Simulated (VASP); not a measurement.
# BiS in VASP: a series of runs, part 2 of 2

VASP 6.6.1. Earlier steps stand in the parts before.

**4. Relaxation of shape and atoms at fixed volume, PBE (29.89 Å³/atom)**

This run uses another cell than the first one, of 29.89 Å³/atom.

Contents of INCAR:

```
ALGO = Normal
EDIFF = 1E-7
EDIFFG = -0.01
ENCUT = 500
GGA = PE
GGA_COMPAT = F
IBRION = 2
ISIF = 4
ISMEAR = 0
LASPH = T
LCHARG = F
LREAL = F
LWAVE = F
NELM = 120
NELMIN = 4
NSW = 60
PREC = Accurate
SIGMA = 0.05
```

Contents of KPOINTS:

```
k-points
0
Gamma
  10 10 6
```

Contents of POSCAR:

```
BiS
1.0
    4.4688099726      0.0000000000      0.0000000000
   -2.2344049863      3.8701029610      0.0000000000
    0.0000000000      0.0000000000      6.9126725497
Bi S
2 2
Direct
    0.0000000000      0.0000000000      0.0000000000
    0.0000000000      0.0000000000      0.5000000000
    0.3333333333      0.6666666667      0.2500000000
    0.6666666667      0.3333333333      0.7500000000
```

Potentials or basis: VASP PAW PBE potentials, release 64 (Bi_d, S).

Command:

```sh
$ cat potpaw_PBE.64/Bi_d/POTCAR potpaw_PBE.64/S/POTCAR > POTCAR
$ mpirun -np 1 vasp_std > vasp.out
```

OUTCAR:

```text
EDIFF = 1E-7
   EDIFFG = -0.01
   ENCUT = 500
   GGA = PE
   IBRION = 2
   ISIF = 4
   ISMEAR = 0
   LASPH = T
   LREAL = F
   NELM = 120
   NELMIN = 4
   NSW = 60
   PREC = Accurate

 ion  position               nearest neighbor table
   1  0.000  0.000  0.000-   3 3.11   4 3.11   4 3.11   3 3.11   4 3.11   3 3.11   2 3.46   2 3.46

   2  0.000  0.000  0.500-   3 3.11   4 3.11   4 3.11   3 3.11   4 3.11   3 3.11   1 3.46   1 3.46

   3  0.333  0.667  0.250-   1 3.11   2 3.11   1 3.11   2 3.11   1 3.11   2 3.11
   4  0.667  0.333  0.750-   1 3.11   2 3.11   1 3.11   2 3.11   1 3.11   2 3.11

  LATTYP: Found a hexagonal cell.
 ALAT       =     4.4688099726
 C/A-ratio  =     1.5468709997

  Lattice vectors:

 A1 = (   4.4688099726,   0.0000000000,   0.0000000000)
 A2 = (  -2.2344049863,   3.8701029610,   0.0000000000)
 A3 = (   0.0000000000,   0.0000000000,   6.9126725497)

Analysis of symmetry for initial positions (statically):
=====================================================================
 Subroutine PRICEL returns:
 Original cell was already a primitive cell.

 Routine SETGRP: Setting up the symmetry group for a
 hexagonal supercell.

 Subroutine GETGRP returns: Found 24 space group operations
 (whereof 12 operations were pure point group operations)
 out of a pool of 24 trial point group operations.

The static configuration has the point symmetry D_3d.
 The point group associated with its full space group is D_6h.

Analysis of symmetry for dynamics (positions and initial velocities):
=====================================================================
 Subroutine PRICEL returns:
 Original cell was already a primitive cell.

 Routine SETGRP: Setting up the symmetry group for a
 hexagonal supercell.

 Subroutine GETGRP returns: Found 24 space group operations
 (whereof 12 operations were pure point group operations)
 out of a pool of 24 trial point group operations.

The dynamic configuration has the point symmetry D_3d.
 The point group associated with its full space group is D_6h.

 Subroutine INISYM returns: Found 24 space group operations
 (whereof 12 operations are pure point group operations),
 and found     1 'primitive' translations

----------------------------------------------------------------------------------------

                                     Primitive cell

  volume of cell :     119.5530

  direct lattice vectors                    reciprocal lattice vectors
     4.468809973  0.000000000  0.000000000     0.223773221  0.129195529  0.000000000
    -2.234404986  3.870102961  0.000000000     0.000000000  0.258391058  0.000000000
     0.000000000  0.000000000  6.912672550     0.000000000  0.000000000  0.144661850

  length of vectors
     4.468809973  4.468809973  6.912672550     0.258391058  0.258391058  0.144661850

  position of ions in fractional coordinates (direct lattice)
     0.000000000  0.000000000  0.000000000
     0.000000000  0.000000000  0.500000000
     0.333333333  0.666666667  0.250000000
     0.666666667  0.333333333  0.750000000

  ion indices of the primitive-cell ions
   primitive index   ion index
                 1           1
                 2           2
                 3           3
                 4           4

[... 52 lines left out ...]
 [... further k-points ...]
   k-points           NKPTS =     56   k-points in BZ     NKDIM =     56   number of bands    NBANDS=     25
   number of dos      NEDOS =    301   number of ions     NIONS =      4
   total plane-waves  NPLWV =  64800
   dimension x,y,z NGX =    36 NGY =   36 NGZ =   50
   dimension x,y,z NGXF=    72 NGYF=   72 NGZF=  100
   ions per type =               2   2
   NGX,Y,Z   is equivalent  to a cutoff of  13.39, 13.39, 12.02 a.u.
   NGXF,Y,Z  is equivalent  to a cutoff of  26.78, 26.78, 24.05 a.u.
 SYSTEM =  unknown system
   PREC   = accura    normal or accurate (medium, high low for compatibility)
   ISTART =      0    job   : 0-new  1-cont  2-samecut
   ICHARG =      2    charge: 1-file 2-atom 10-const
   ISPIN  =      1    spin polarized calculation?
   LNONCOLLINEAR =      F non collinear calculations
   LSORBIT =      F    spin-orbit coupling
   LASPH  =      T    aspherical Exc in radial PAW
   ENCUT  =  500.0 eV  36.75 Ry    6.06 a.u.   8.15  8.15 12.60*2*pi/ulx,y,z
   NELM   =    120;   NELMIN=  4; NELMDL= -5     # of ELM steps
   EDIFF  = 0.1E-06   stopping-criterion for ELM
   LREAL  =      F    real-space projection
   EDIFFG = -.1E-01   stopping-criterion for IOM
   NSW    =     60    number of steps for IOM
   IBRION =      2    ionic relax: 0-MD 1-quasi-New 2-CG
   NFREE  =      1    steps in history (QN), initial steepest desc. (CG)
   ISIF   =      4    stress and relaxation
   ISYM   =      2    0-nonsym 1-usesym 2-fastsym
   POTIM  = 0.5000    time-step for ionic-motion
   TEBEG  =    0.0;   TEEND  =   0.0 temperature during run
   PSTRESS=    0.0 pullay stress
   NELECT =      42.0000    total number of electrons
   NUPDOWN=      -1.0000    fix difference up-down
   EMIN   =  10.00;   EMAX   =-10.00  energy-range for DOS
   EFERMI =   0.00;   METHOD = LEGACY
   ISMEAR =     0;   SIGMA  =   0.05  broadening in eV -4-tet -1-fermi 0-gaus
   EFERMI_NEDOS =   21; number of points for ismear=-14 and -15
   IALGO  =     38    algorithm
   IMIX   =      4    mixing-type and parameters
     AMIX     =   0.40;   BMIX     =  1.00
     AMIX_MAG =   1.60;   BMIX_MAG =  1.00
  volume/ion in A,a.u.               =      29.89       201.70
  Fermi-wavevector in a.u.,A,eV,Ry     =   1.155148  2.182914 18.155178  1.334368
  Thomas-Fermi vector in A             =   2.291779
   LORBIT       =      0    0 simple, 1 ext, 2 COOP (PROOUT), +10 PAW based schemes
   GGA     = PE    functional components
   LHFCALC =     F    Hartree Fock is set to
   AEXX    =    0.0000 exact exchange contribution
   IVDW    =     0    specifies the selected vdW correction
   LEPSILON=     F    determine dielectric tensor
   LRPA    =     F    only Hartree local field effects (RPA)
 conjugate gradient relaxation of ions
 non-spin polarized calculation
 Gauss-broadening in eV      SIGMA  =   0.05
  energy-cutoff  :      500.00
  volume of cell :      119.55
 maximum number of plane-waves:      3062
 NGX is ok and might be reduce to    36
   NGX = 17   NGY = 17   NGZ = 25

--------------------------------------- Ionic step        1  -------------------------------------------

 number of electron      41.9999998 magnetization

 Free energy of the ion-electron system (eV)
  ---------------------------------------------------
  ext. energy  EPLUGINS =         0.00000000
  ---------------------------------------------------
  free energy    TOTEN  =       -16.00931683 eV

  energy without entropy =      -16.00689469  energy(sigma->0) =      -16.00810576

------------------------ aborting loop because EDIFF is reached ----------------------------------------

  FORCE on cell =-STRESS in cart. coord.  units (eV):
  Direction    XX          YY          ZZ          XY          YZ          ZX
  --------------------------------------------------------------------------------------
  -------------------------------------------------------------------------------------
  Total       -3.1761612     -3.1761612     -3.3609965      0.0000000      0.0000000      0.0000000
  in kB      -42.5650084    -42.5650084    -45.0420607      0.0000000      0.0000000      0.0000000
  external PRESSURE =     -43.3906925 kB  Pullay stress =       0.0000000 kB
[... 63 lines left out ...]
--------------------------------------- Ionic step        3  -------------------------------------------

 number of electron      41.9999996 magnetization

 Free energy of the ion-electron system (eV)
  ---------------------------------------------------
  ext. energy  EPLUGINS =         0.00000000
  ---------------------------------------------------
  free energy    TOTEN  =       -16.01004464 eV

  energy without entropy =      -16.00757126  energy(sigma->0) =      -16.00880795

 E-fermi :   5.5024     XC(G=0):  -9.2241

 val. band max:        5.5011202653   @ k =   0.1000  -0.0000   0.5000
 cond. band min:       5.5534599400   @ k =   0.4000   0.2000   0.0000
 fundamental gap:      0.0523396747
 Fermi energy:         5.5023952450

 k-point     1 :       0.0000    0.0000    0.0000
  band No.  band energies     occupation
      1     -18.2066      2.00000
      2     -18.1795      2.00000
      3     -18.1795      2.00000
      4     -18.1732      2.00000
      5     -18.1732      2.00000
      6     -18.1479      2.00000
[... 661 lines left out ...]
     24       7.2175      0.00000
     25       7.8631      0.00000

 [... further k-points ...]

------------------------ aborting loop because EDIFF is reached ----------------------------------------

  FORCE on cell =-STRESS in cart. coord.  units (eV):
  Direction    XX          YY          ZZ          XY          YZ          ZX
  --------------------------------------------------------------------------------------
  -------------------------------------------------------------------------------------
  Total       -3.1793666     -3.1793666     -3.2305154      0.0000000      0.0000000      0.0000000
  in kB      -42.6079655    -42.6079655    -43.2934315      0.0000000      0.0000000      0.0000000
  external PRESSURE =     -42.8364541 kB  Pullay stress =       0.0000000 kB
[... 19 lines left out ...]
  FREE ENERGIE OF THE ION-ELECTRON SYSTEM (eV)
  ---------------------------------------------------
  free  energy   TOTEN  =       -16.0100446399 eV

  energy  without entropy=      -16.0075712614  energy(sigma->0) =      -16.00880795

 reached required accuracy - stopping structural energy minimisation
```

OSZICAR:

```text
N       E                     dE             d eps       ncg     rms          rms(c)
DAV:   1     0.410105568904E+03    0.41011E+03   -0.20464E+04  2800   0.172E+03
DAV:   2     0.265825942295E+02   -0.38352E+03   -0.37918E+03  3040   0.446E+02
DAV:   3    -0.150975349035E+02   -0.41680E+02   -0.40881E+02  3578   0.158E+02
[... 21 lines left out ...]
DAV:   2    -0.160126389977E+02    0.56980E-02   -0.11217E-02  3326   0.908E-01    0.261E-01
DAV:   3    -0.160100221885E+02    0.26168E-02   -0.70044E-03  3569   0.671E-01    0.417E-02
DAV:   4    -0.160100479850E+02   -0.25796E-04   -0.68142E-04  3124   0.195E-01    0.207E-02
DAV:   5    -0.160100447035E+02    0.32814E-05   -0.30429E-05  4458   0.465E-02    0.572E-03
DAV:   6    -0.160100445430E+02    0.16052E-06   -0.23709E-06  3515   0.993E-03    0.288E-03
DAV:   7    -0.160100446399E+02   -0.96888E-07   -0.32957E-07  2545   0.362E-03
   3 F= -.16010045E+02 E0= -.16008808E+02  d E =-.727814E-03
```

CONTCAR:

```text
BiS
   1.00000000000000
     4.4821323630592840    0.0000000000000000    0.0000000000000000
    -2.2410661815296420    3.8816404895637779   -0.0000000000000000
     0.0000000000000000    0.0000000000000000    6.8716400904567063
  Bi              S
     2     2
Direct
     0.0000000000000000    0.0000000000000000    0.0000000000000000
     0.0000000000000000    0.0000000000000000    0.5000000000000000
     0.3333333332999970    0.6666666667000030    0.2500000000000000
     0.6666666667000030    0.3333333332999970    0.7500000000000000

  0.00000000E+00  0.00000000E+00  0.00000000E+00
  0.00000000E+00  0.00000000E+00  0.00000000E+00
  0.00000000E+00  0.00000000E+00  0.00000000E+00
  0.00000000E+00  0.00000000E+00  0.00000000E+00
```

Wall time 7.2 min (1 thread of Oxide Virtual Turin-like, shared host); peak memory 0.3 GiB.

What came out:

- Free energy: -16.0100 eV
- Energy gained by relaxing: 0.2 meV/atom
- Ionic steps: 3
- Pressure after relaxing: -4.3 GPa
- Band gap on the k mesh: zero (bands 21 and 22 overlap by 1.41 eV)

Step by step:
```
step  energy change (eV)  largest force (eV/Å)  pressure (GPa)  volume (Å³)
   1              0.0000                0.0000           -4.34       119.55
   2             -0.0003                0.0000           -4.32       119.55
   3             -0.0007                0.0000           -4.28       119.55
```

Final structure:
```yaml
crystal:
  lattice:
    - [4.48213, 0.00000, 0.00000]
    - [-2.24107, 3.88164, 0.00000]
    - [0.00000, 0.00000, 6.87164]
  atoms:
    - { symbol: Bi, position: [0.00000, 0.00000, 0.00000] }
    - { symbol: Bi, position: [0.00000, 0.00000, 0.50000] }
    - { symbol: S, position: [0.33333, 0.66667, 0.25000] }
    - { symbol: S, position: [0.66667, 0.33333, 0.75000] }
```

Levels at points of the mesh, in eV from the Fermi level:
| k point | band 17 | band 18 | band 19 | band 20 | band 21 | band 22 | band 23 | band 24 | band 25 |
| --- | --- | --- | --- | --- | --- | --- | --- | --- | --- |
| (0.00, 0.00, 0.00) | -2.65 | -2.65 | -2.55 | -2.50 | -1.87 | 0.85 | 0.85 | 0.86 | 0.86 |
| (0.50, 0.00, 0.00) | -4.30 | -2.55 | -2.40 | -2.12 | -1.56 | -0.08 | 1.76 | 1.91 | 2.72 |
| (0.00, 0.00, 0.50) | -2.94 | -2.94 | -2.80 | -2.80 | 0.37 | 0.37 | 0.70 | 0.70 | 0.70 |
| (0.50, 0.00, 0.50) | -3.65 | -3.65 | -3.23 | -3.23 | 0.73 | 0.73 | 1.46 | 1.46 | 1.55 |

Caveat: spin-orbit coupling is left out, which moves the levels of the heavy elements.

**5. The runs side by side**

| task | cell | gap on the mesh (eV) | pressure (GPa) |
| --- | --- | --- | --- |
| relaxation of shape and atoms at fixed volume | relaxed from a = 4.402, b = 4.402, c = 6.931 Å, angles 90.0, 90.0, 120.0°, 4 atoms | none | -3.2 |
| single point | a = 4.253, b = 4.253, c = 6.938 Å, angles 89.5, 90.0, 120.0°, 4 atoms | none | -0.1 |
| relaxation of shape and atoms at fixed volume | relaxed from a = 4.469, b = 4.469, c = 6.913 Å, angles 90.0, 90.0, 120.0°, 4 atoms | none | -4.3 |

Alike in all rows: level PBE; potentials or basis VASP PAW PBE potentials, release 64 (Bi_d, S); no spin polarisation; k mesh 10 × 10 × 6; cutoff (eV) 500; smearing gaussian 0.05 eV.

Caveats: spin-orbit coupling is left out, which moves the levels of the heavy elements.

Absolute energies hang on the potentials; compare differences alone.

The gap in the log of VASP goes by the Fermi energy; the results here count the filled bands.